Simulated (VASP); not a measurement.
CsCl, 2 atoms in the cell. It takes space group I4/mmm (No. 139, tetragonal). The conventional cell has a = 4.765 Å, b = 4.765 Å, c = 7.301 Å, α = 90.00°, β = 90.00°, γ = 90.00°. Within 4.4 Å of Cs (site symmetry 4/mmm) lie 6 Cl at 3.37 to 3.65 Å. Within 4.4 Å of Cl (site symmetry 4/mmm) lie 6 Cs at 3.37 to 3.65 Å.  This cell differs from its parent crystal: strain -0.040 along x and y, +0.040 along z.

```yaml
Program: VASP 6.6.1
Task: single point
Functional: PBEsol
Potentials_or_basis: VASP PAW PBE potentials, release 64 (Cs_sv, Cl)
Cutoff: 500 eV
k_mesh: 6 × 6 × 6
Occupations: gaussian, width 0.05 eV
Spin: no spin polarisation
Dipole_correction: no
Further_INCAR_settings: ALGO = Normal; EDIFF = 1e-06; NBANDS = 15
```

Potentials or basis: VASP PAW PBE potentials, release 64 (Cs_sv, Cl).

Command:

```sh
$ cat potpaw_PBE.64/Cs_sv/POTCAR potpaw_PBE.64/Cl/POTCAR > POTCAR
$ mpirun -np 1 vasp_std > vasp.out
```

Hardware: 1 thread of Intel(R) Xeon(R) 6975P-C (Granite Rapids), with other jobs on the host.

Task: How long does it take, and how much memory?

Result: Run time: 19 s on 1 thread of Intel(R) Xeon(R) 6975P-C (Granite Rapids), on a shared host, peak memory 0.2 GiB. Counts: scf iterations 13, k points 30.
